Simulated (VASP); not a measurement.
# As (Cmce) in VASP: notebook

The runs below take As through relaxation of cell and atoms, with r2SCAN+D3(BJ).

Everything below comes from runs of VASP 6.6.1. Logs are shortened: lines on timing, memory, paths and dates and some standing lists are left out, and cuts for length are marked.

## 1. The cell of the first run

The structure is orthorhombic, space group Cmce (No. 64). Conventional cell: a = 3.647 Å, b = 11.088 Å, c = 4.625 Å, α = 90.00°, β = 90.00°, γ = 90.00°. As (site symmetry m) has 3 As at 2.47 Å within 3.3 Å.

## 2. Relaxation of cell and atoms, r2SCAN+D3(BJ)

File POSCAR:

```
As
1.0
    1.8236375683     -5.5440831343      0.0000000000
    1.8236375683      5.5440831343      0.0000000000
    0.0000000000      0.0000000000      4.6250238469
As
4
Direct
    0.1074774345      0.8925225655      0.0699981765
    0.6074774345      0.3925225655      0.4300018235
    0.8925225655      0.1074774345      0.9300018235
    0.3925225655      0.6074774345      0.5699981765
```

File INCAR.step1:

```
SYSTEM = As
  PREC = Accurate
  ENCUT = 600
  ISMEAR = 0
  SIGMA = 0.1
  LREAL = .FALSE.
  LASPH = .TRUE.
  NELM = 100
  GGA = PE
  ALGO = Normal
  EDIFF = 1E-4
  LWAVE = .TRUE.
  LCHARG = .FALSE.
  KPAR = 4
```

File INCAR.step2:

```
SYSTEM = As
  PREC = Accurate
  ENCUT = 600
  EDIFF = 1E-7
  ISMEAR = 0
  SIGMA = 0.1
  LREAL = .FALSE.
  LASPH = .TRUE.
  NELM = 100
  ALGO = Normal
  ISIF = 3
  LWAVE = .FALSE.
  LCHARG = .FALSE.
  METAGGA = R2SCAN
  LMIXTAU = .TRUE.
  IVDW = 12
  VDW_S6 = 1.0
  VDW_S8 = 0.78981345
  VDW_A1 = 0.49484001
  VDW_A2 = 5.73083694
  IBRION = 2
  NSW = 100
  EDIFFG = -0.005
  ISTART = 1
  KPAR = 4
```

File KPOINTS:

```
Automatic mesh
0
G
  12 12 10
  0 0 0
```

Potentials or basis: VASP PAW PBE potentials, release 64 (As).

Started as:

```bash
$ cat potpaw_PBE.64/As/POTCAR > POTCAR
$ cp INCAR.step1 INCAR
$ mpirun -np 4 vasp_std > vasp.out
$ cp INCAR.step2 INCAR
$ mpirun -np 4 vasp_std > vasp.out
```

OUTCAR:

```text
SYSTEM = As
   PREC = Accurate
   ENCUT = 600
   EDIFF = 1E-7
   ISMEAR = 0
   LREAL = .FALSE.
   LASPH = .TRUE.
   NELM = 100
   ISIF = 3
   METAGGA = R2SCAN
   IVDW = 12
   IBRION = 2
   NSW = 100
   EDIFFG = -0.005
   ISTART = 1
 IVDW          = 12

 ion  position               nearest neighbor table
   1  0.107  0.893  0.070-   2 2.47   2 2.47   3 2.47
   2  0.607  0.393  0.430-   1 2.47   1 2.47   4 2.47
   3  0.893  0.107  0.930-   4 2.47   4 2.47   1 2.47
   4  0.393  0.607  0.570-   3 2.47   3 2.47   2 2.47

  LATTYP: Found a base centered orthorhombic cell.
 ALAT       =     3.6472751366
 B/A-ratio  =     3.0401233396
 C/A-ratio  =     1.2680764882

  Lattice vectors:

 A1 = (   1.8236375683,  -5.5440831343,   0.0000000000)
 A2 = (   1.8236375683,   5.5440831343,   0.0000000000)
 A3 = (   0.0000000000,   0.0000000000,   4.6250238469)

Analysis of symmetry for initial positions (statically):
=====================================================================
 Subroutine PRICEL returns:
 Original cell was already a primitive cell.

 Routine SETGRP: Setting up the symmetry group for a
 base centered orthorhombic supercell.

 Subroutine GETGRP returns: Found  8 space group operations
 (whereof  4 operations were pure point group operations)
 out of a pool of  8 trial point group operations.

The static configuration has the point symmetry C_2h.
 The point group associated with its full space group is D_2h.

Analysis of symmetry for dynamics (positions and initial velocities):
=====================================================================
 Subroutine PRICEL returns:
 Original cell was already a primitive cell.

 Routine SETGRP: Setting up the symmetry group for a
 base centered orthorhombic supercell.

 Subroutine GETGRP returns: Found  8 space group operations
 (whereof  4 operations were pure point group operations)
 out of a pool of  8 trial point group operations.

The dynamic configuration has the point symmetry C_2h.
 The point group associated with its full space group is D_2h.

 Subroutine INISYM returns: Found  8 space group operations
 (whereof  4 operations are pure point group operations),
 and found     1 'primitive' translations

----------------------------------------------------------------------------------------

                                     Primitive cell

  volume of cell :      93.5217

  direct lattice vectors                    reciprocal lattice vectors
     1.823637568 -5.544083134  0.000000000     0.274177286 -0.090186238  0.000000000
     1.823637568  5.544083134  0.000000000     0.274177286  0.090186238  0.000000000
     0.000000000  0.000000000  4.625023847     0.000000000  0.000000000  0.216215101

  length of vectors
     5.836309774  5.836309774  4.625023847     0.288629073  0.288629073  0.216215101

  position of ions in fractional coordinates (direct lattice)
     0.107477434  0.892522566  0.069998177
     0.607477434  0.392522566  0.430001823
     0.892522566  0.107477434  0.930001823
     0.392522566  0.607477434  0.569998177

  ion indices of the primitive-cell ions
   primitive index   ion index
                 1           1
                 2           2
                 3           3
                 4           4

----------------------------------------------------------------------------------------

 KPOINTS: Automatic mesh

Automatic generation of k-mesh.
 Grid dimensions read from file:
 generate k-points for:   12   12   10

 Generating k-lattice:

  Cartesian coordinates                     Fractional coordinates (reciprocal lattice)
     0.022848107 -0.007515520  0.000000000     0.083333333 -0.000000000  0.000000000
     0.022848107  0.007515520  0.000000000    -0.000000000  0.083333333  0.000000000
     0.000000000  0.000000000  0.021621510     0.000000000  0.000000000  0.100000000

  Length of vectors
     0.024052423  0.024052423  0.021621510

  Shift w.r.t. Gamma in fractional coordinates (k-lattice)
     0.000000000  0.000000000  0.000000000

 Subroutine IBZKPT returns following result:
 ===========================================

 Found    258 irreducible k-points:

 Following reciprocal coordinates:
            Coordinates               Weight
  0.000000  0.000000  0.000000      1.000000
  0.083333  0.000000  0.000000      4.000000
  0.166667 -0.000000  0.000000      4.000000
  0.250000 -0.000000  0.000000      4.000000
  0.333333 -0.000000  0.000000      4.000000
  0.416667  0.000000  0.000000      4.000000
[... 16 lines left out ...]
  0.500000  0.166667  0.000000      4.000000
 -0.416667  0.166667  0.000000      4.000000
 [... further k-points ...]
   k-points           NKPTS =    258   k-points in BZ     NKDIM =    258   number of bands    NBANDS=     14
   number of dos      NEDOS =    301   number of ions     NIONS =      4
   total plane-waves  NPLWV =  92160
   dimension x,y,z NGX =    48 NGY =   48 NGZ =   40
   dimension x,y,z NGXF=    96 NGYF=   96 NGZF=   80
   ions per type =               4
   NGX,Y,Z   is equivalent  to a cutoff of  13.67, 13.67, 14.38 a.u.
   NGXF,Y,Z  is equivalent  to a cutoff of  27.35, 27.35, 28.76 a.u.
 SYSTEM =  As
   PREC   = accura    normal or accurate (medium, high low for compatibility)
   ISTART =      1    job   : 0-new  1-cont  2-samecut
   ICHARG =      0    charge: 1-file 2-atom 10-const
   ISPIN  =      1    spin polarized calculation?
   LNONCOLLINEAR =      F non collinear calculations
   LSORBIT =      F    spin-orbit coupling
   LASPH  =      T    aspherical Exc in radial PAW
   ENCUT  =  600.0 eV  44.10 Ry    6.64 a.u.  11.66 11.66  9.24*2*pi/ulx,y,z
   NELM   =    100;   NELMIN=  2; NELMDL=  0     # of ELM steps
   EDIFF  = 0.1E-06   stopping-criterion for ELM
   LREAL  =      F    real-space projection
   EDIFFG = -.5E-02   stopping-criterion for IOM
   NSW    =    100    number of steps for IOM
   IBRION =      2    ionic relax: 0-MD 1-quasi-New 2-CG
   NFREE  =      1    steps in history (QN), initial steepest desc. (CG)
   ISIF   =      3    stress and relaxation
   ISYM   =      2    0-nonsym 1-usesym 2-fastsym
   POTIM  = 0.5000    time-step for ionic-motion
   TEBEG  =    0.0;   TEEND  =   0.0 temperature during run
   PSTRESS=    0.0 pullay stress
   NELECT =      20.0000    total number of electrons
   NUPDOWN=      -1.0000    fix difference up-down
   EMIN   =  10.00;   EMAX   =-10.00  energy-range for DOS
   EFERMI =   0.00;   METHOD = LEGACY
   ISMEAR =     0;   SIGMA  =   0.10  broadening in eV -4-tet -1-fermi 0-gaus
   EFERMI_NEDOS =   21; number of points for ismear=-14 and -15
   IALGO  =     38    algorithm
   IMIX   =      4    mixing-type and parameters
     AMIX     =   0.40;   BMIX     =  1.00
     AMIX_MAG =   1.60;   BMIX_MAG =  1.00
  volume/ion in A,a.u.               =      23.38       157.78
  Fermi-wavevector in a.u.,A,eV,Ry     =   0.978996  1.850033 13.040265  0.958432
  Thomas-Fermi vector in A             =   2.109814
   LORBIT       =      0    0 simple, 1 ext, 2 COOP (PROOUT), +10 PAW based schemes
   METAGGA = R2SCAN    functional components
   LHFCALC =     F    Hartree Fock is set to
   AEXX    =    0.0000 exact exchange contribution
   IVDW    =    12    specifies the selected vdW correction
   LEPSILON=     F    determine dielectric tensor
   LRPA    =     F    only Hartree local field effects (RPA)
 conjugate gradient relaxation of ions
 non-spin polarized calculation
 Gauss-broadening in eV      SIGMA  =   0.10
  energy-cutoff  :      600.00
  volume of cell :       93.52
 maximum number of plane-waves:      3158
   NGX = 23   NGY = 23   NGZ = 19

--------------------------------------- Ionic step        1  -------------------------------------------

 number of electron      20.0000001 magnetization

 Free energy of the ion-electron system (eV)
  ---------------------------------------------------
  ext. energy  EPLUGINS =         0.00000000
  ---------------------------------------------------
  free energy    TOTEN  =       -58.81031410 eV

  energy without entropy =      -58.81017324  energy(sigma->0) =      -58.81024367

------------------------ aborting loop because EDIFF is reached ----------------------------------------

 Edisp (eV)   -0.71893

 E8    (eV) :    -0.2337

  FORCE on cell =-STRESS in cart. coord.  units (eV):
  Direction    XX          YY          ZZ          XY          YZ          ZX
  --------------------------------------------------------------------------------------
  -------------------------------------------------------------------------------------
  Total       0.04618     0.10415     0.07562     0.00000     0.00000     0.00000
  in kB       0.79119     1.78425     1.29548     0.00000     0.00000     0.00000
  external pressure =        1.29 kB  Pullay stress =        0.00 kB
[... 191 lines left out ...]
  energy  without entropy=      -59.5292740619  energy(sigma->0) =      -59.52935022

--------------------------------------- Ionic step        6  -------------------------------------------

 number of electron      20.0000001 magnetization

 Free energy of the ion-electron system (eV)
  ---------------------------------------------------
  ext. energy  EPLUGINS =         0.00000000
  ---------------------------------------------------
  free energy    TOTEN  =       -58.81089642 eV

  energy without entropy =      -58.81073977  energy(sigma->0) =      -58.81081809

 E-fermi :   4.4087     XC(G=0):  -9.9026

 val. band max:        4.4012934387   @ k =   0.5000   0.5000   0.0000
 cond. band min:       4.5481554159   @ k =   0.5000   0.4167   0.0000
 fundamental gap:      0.1468619772
 Fermi energy:         4.4087135803

 k-point     1 :       0.0000    0.0000    0.0000
  band No.  band energies     occupation
      1     -11.1156      2.00000
      2      -8.3947      2.00000
      3      -5.6745      2.00000
      4      -1.9776      2.00000
      5      -1.8336      2.00000
      6       0.0523      2.00000
      7       1.0081      2.00000
      8       2.0116      2.00000
      9       2.2857      2.00000
     10       3.1286      2.00000
     11       6.0066      0.00000
     12       6.3428      0.00000
     13       6.7241      0.00000
     14       7.5969      0.00000
[... 375 lines left out ...]
 k-point    24 :      -0.4167    0.1667    0.0000
  band No.  band energies     occupation
      1     -10.3164      2.00000
      2      -8.1020      2.00000
      3      -6.4302      2.00000
      4      -3.4385      2.00000
      5      -0.6734      2.00000
      6      -0.2513      2.00000
      7       0.6540      2.00000
      8       1.2931      2.00000
      9       2.2783      2.00000
     10       3.3593      2.00000
     11       5.0196      0.00000
     12       6.3167      0.00000
     13       7.1204      0.00000
     14       7.5023      0.00000

 [... further k-points ...]

------------------------ aborting loop because EDIFF is reached ----------------------------------------

 Edisp (eV)   -0.71854

 E8    (eV) :    -0.2336

  FORCE on cell =-STRESS in cart. coord.  units (eV):
  Direction    XX          YY          ZZ          XY          YZ          ZX
  --------------------------------------------------------------------------------------
  -------------------------------------------------------------------------------------
  Total       0.01442    -0.01473    -0.01923     0.00000     0.00000     0.00000
  in kB       0.24691    -0.25225    -0.32931     0.00000     0.00000     0.00000
  external pressure =       -0.11 kB  Pullay stress =        0.00 kB
[... 19 lines left out ...]
  FREE ENERGIE OF THE ION-ELECTRON SYSTEM (eV)
  ---------------------------------------------------
  free  energy   TOTEN  =       -59.5294399898 eV

  energy  without entropy=      -59.5292833409  energy(sigma->0) =      -59.52936167

 reached required accuracy - stopping structural energy minimisation
```

Wall time 13 min (4 MPI ranks of Intel Xeon 6975P-C (Granite Rapids), shared host); peak memory 0.6 GiB.

What came out:

- Free energy: -59.5294 eV
- Relaxed volume: 23.39 Å³/atom
- Relaxed cell: a = 5.840 Å, b = 5.840 Å, c = 4.625 Å, α = 90.00°, β = 90.00°, γ = 143.62°
- Space group after relaxing (to 0.1 Å): Cmce (No. 64)
- Energy gained by relaxing: 0.0 meV/atom
- Ionic steps: 6
- Pressure after relaxing: 0.0 GPa
- Largest force after relaxing: 0.004 eV/Å
- Dispersion energy per atom: -0.180 eV

Forces in eV/Å, atoms in the order of the input:
```
As   0.000 -0.002 -0.004
As   0.000 -0.002  0.004
As   0.000  0.002  0.004
As   0.000  0.002 -0.004
```

The path:
```
step  energy change (eV)  largest force (eV/Å)  pressure (GPa)  volume (Å³)
   1              0.0000                0.0396            0.13        93.52
   2             -0.0001                0.0127           -0.16        93.78
   3             -0.0001                0.0100           -0.04        93.67
   4             -0.0002                0.0089           -0.04        93.67
   5             -0.0002                0.0060           -0.03        93.61
   6             -0.0002                0.0041           -0.01        93.57
```

Final structure:
```
CELL_PARAMETERS angstrom
1.82321 -5.54782 0.00000
1.82321 5.54782 0.00000
0.00000 0.00000 4.62544
ATOMIC_POSITIONS crystal
As 0.10758 0.89242 0.06965
As 0.60758 0.39242 0.43035
As 0.89242 0.10758 0.93035
As 0.39242 0.60758 0.56965
```

Caveat: the PAW data sets were made with another functional, which shifts forces and pressure a little.

## 3. Relaxation of cell and atoms, r2SCAN+D3(BJ)

POSCAR is that of step 2.

File INCAR.step1:

```
PREC = Accurate ; ENCUT = 600
ISMEAR = 0 ; SIGMA = 0.1
LREAL = False ; LASPH = True
NELM = 60 ; GGA = PE
ALGO = Normal ; EDIFF = 1E-4
LWAVE = True ; LCHARG = False
KPAR = 4
```

File INCAR.step2:

```
PREC = Accurate ; ENCUT = 600
EDIFF = 1E-6 ; ISMEAR = 0
SIGMA = 0.1 ; LREAL = False
LASPH = True ; NELM = 60
ALGO = Normal ; ISIF = 3
LWAVE = False ; LCHARG = False
METAGGA = R2SCAN ; LMIXTAU = True
IVDW = 12 ; VDW_S6 = 1.0
VDW_S8 = 0.78981345 ; VDW_A1 = 0.49484001
VDW_A2 = 5.73083694 ; IBRION = 2
NSW = 80 ; EDIFFG = -0.001
ISTART = 1 ; KPAR = 4
```

File KPOINTS:

```
regular mesh
0
Gamma
  12 12 10
```

Potentials or basis: VASP PAW PBE potentials, release 64 (As).

Started as:

```bash
$ cat potpaw_PBE.64/As/POTCAR > POTCAR
$ cp INCAR.step1 INCAR
$ mpirun -np 4 vasp_std > vasp.out
$ cp INCAR.step2 INCAR
$ mpirun -np 4 vasp_std > vasp.out
```

OUTCAR:

```text
PREC = Accurate
   ENCUT = 600
   EDIFF = 1E-6
   ISMEAR = 0
   LREAL = False
   LASPH = True
   NELM = 60
   ISIF = 3
   METAGGA = R2SCAN
   IVDW = 12
   IBRION = 2
   NSW = 80
   EDIFFG = -0.001
   ISTART = 1
 IVDW          = 12

 ion  position               nearest neighbor table
   1  0.107  0.893  0.070-   2 2.47   2 2.47   3 2.47
   2  0.607  0.393  0.430-   1 2.47   1 2.47   4 2.47
   3  0.893  0.107  0.930-   4 2.47   4 2.47   1 2.47
   4  0.393  0.607  0.570-   3 2.47   3 2.47   2 2.47

  LATTYP: Found a base centered orthorhombic cell.
 ALAT       =     3.6472751366
 B/A-ratio  =     3.0401233396
 C/A-ratio  =     1.2680764882

  Lattice vectors:

 A1 = (   1.8236375683,  -5.5440831343,   0.0000000000)
 A2 = (   1.8236375683,   5.5440831343,   0.0000000000)
 A3 = (   0.0000000000,   0.0000000000,   4.6250238469)

Analysis of symmetry for initial positions (statically):
[... 399 lines left out ...]

  energy without entropy =      -58.80957836  energy(sigma->0) =      -58.80965806

 E-fermi :   4.4194     XC(G=0):  -9.9119

 val. band max:        4.4098060152   @ k =   0.5000   0.5000   0.0000
 cond. band min:       4.5575236948   @ k =   0.5000   0.4167   0.0000
 fundamental gap:      0.1477176797
 Fermi energy:         4.4193647495

 k-point     1 :       0.0000    0.0000    0.0000
  band No.  band energies     occupation
      1     -11.1037      2.00000
      2      -8.3736      2.00000
      3      -5.6536      2.00000
      4      -1.9576      2.00000
      5      -1.8259      2.00000
      6       0.0629      2.00000
      7       1.0119      2.00000
      8       2.0293      2.00000
      9       2.2884      2.00000
     10       3.1454      2.00000
     11       6.0374      0.00000
     12       6.3533      0.00000
     13       6.7360      0.00000
     14       7.6158      0.00000
[... 377 lines left out ...]
      1     -10.3040      2.00000
      2      -8.0865      2.00000
      3      -6.4169      2.00000
      4      -3.4256      2.00000
      5      -0.6589      2.00000
      6      -0.2309      2.00000
      7       0.6718      2.00000
      8       1.3147      2.00000
      9       2.2902      2.00000
     10       3.3718      2.00000
     11       5.0379      0.00000
     12       6.3353      0.00000
     13       7.1261      0.00000
     14       7.5230      0.00000

 [... further k-points ...]

------------------------ aborting loop because EDIFF is reached ----------------------------------------

 Edisp (eV)   -0.71974

 E8    (eV) :    -0.2340
[... 27 lines left out ...]
  FREE ENERGIE OF THE ION-ELECTRON SYSTEM (eV)
  ---------------------------------------------------
  free  energy   TOTEN  =       -59.5294819275 eV

  energy  without entropy=      -59.5293225287  energy(sigma->0) =      -59.52940223

 reached required accuracy - stopping structural energy minimisation
```

OSZICAR.step1:

```text
N       E                     dE             d eps       ncg     rms          rms(c)
DAV:   1     0.820896821036E+02    0.82090E+02   -0.86497E+03  7224   0.133E+03
DAV:   2    -0.128300715591E+02   -0.94920E+02   -0.92184E+02  9452   0.176E+02
DAV:   3    -0.185691885713E+02   -0.57391E+01   -0.56745E+01  9504   0.472E+01
DAV:   4    -0.186319546084E+02   -0.62766E-01   -0.62680E-01  8842   0.533E+00
DAV:   5    -0.186327893703E+02   -0.83476E-03   -0.83445E-03  9616   0.551E-01    0.487E+00
DAV:   6    -0.185848422764E+02    0.47947E-01   -0.25827E-02  8184   0.105E+00    0.294E+00
DAV:   7    -0.185609921541E+02    0.23850E-01   -0.51657E-02  7812   0.154E+00    0.134E-01
DAV:   8    -0.185611353281E+02   -0.14317E-03   -0.20800E-03  9084   0.292E-01    0.639E-02
DAV:   9    -0.185612759213E+02   -0.14059E-03   -0.29220E-04  8042   0.114E-01    0.201E-02
DAV:  10    -0.185612805205E+02   -0.45991E-05   -0.19954E-05  4338   0.307E-02
   1 F= -.18561281E+02 E0= -.18561064E+02  d E =-.433727E-03
```

Wall time 26 min (4 MPI ranks of Intel Xeon 6975P-C (Granite Rapids), shared host); peak memory 0.62 GiB.

What came out:

- Free energy: -59.5295 eV
- Relaxed volume: 23.35 Å³/atom
- Relaxed cell: a = 5.837 Å, b = 5.837 Å, c = 4.618 Å, α = 90.00°, β = 90.00°, γ = 143.57°
- Space group after relaxing (to 0.1 Å): Cmce (No. 64)
- Energy gained by relaxing: 0.1 meV/atom
- Ionic steps: 21
- Pressure after relaxing: 0.0 GPa
- Dispersion energy per atom: -0.180 eV

The path:
```tsv
step	energy change (eV)	largest force (eV/Å)	pressure (GPa)	volume (Å³)
1	0.0000	0.0396	0.13	93.52
2	-0.0001	0.0127	-0.16	93.78
3	-0.0001	0.0101	-0.04	93.67
4	-0.0002	0.0087	-0.04	93.68
5	-0.0002	0.0059	-0.03	93.61
6	-0.0002	0.0016	0.00	93.53
7	-0.0002	0.0025	0.01	93.54
8	-0.0002	0.0042	-0.01	93.58
9	-0.0002	0.0032	-0.02	93.56
10	-0.0002	0.0028	-0.01	93.55
11	-0.0002	0.0046	0.01	93.50
12	-0.0002	0.0074	0.03	93.44
13	-0.0002	0.0044	0.01	93.44
14	-0.0002	0.0015	-0.02	93.43
15	-0.0002	0.0002	-0.01	93.43
16	-0.0002	0.0002	-0.01	93.43
17	-0.0002	0.0001	-0.01	93.42
18	-0.0002	0.0026	0.01	93.39
19	-0.0002	0.0021	0.01	93.40
20	-0.0002	0.0014	0.01	93.41
21	-0.0002	0.0009	0.00	93.42
```

Final structure:
```yaml
crystal:
  lattice:
    - [1.82456, -5.54405, 0.00000]
    - [1.82456, 5.54405, 0.00000]
    - [0.00000, 0.00000, 4.61764]
  atoms:
    - { symbol: As, position: [0.10769, 0.89231, 0.06940] }
    - { symbol: As, position: [0.60769, 0.39231, 0.43060] }
    - { symbol: As, position: [0.89231, 0.10769, 0.93060] }
    - { symbol: As, position: [0.39231, 0.60769, 0.56940] }
```

Caveat: the PAW data sets were made with another functional, which shifts forces and pressure a little.
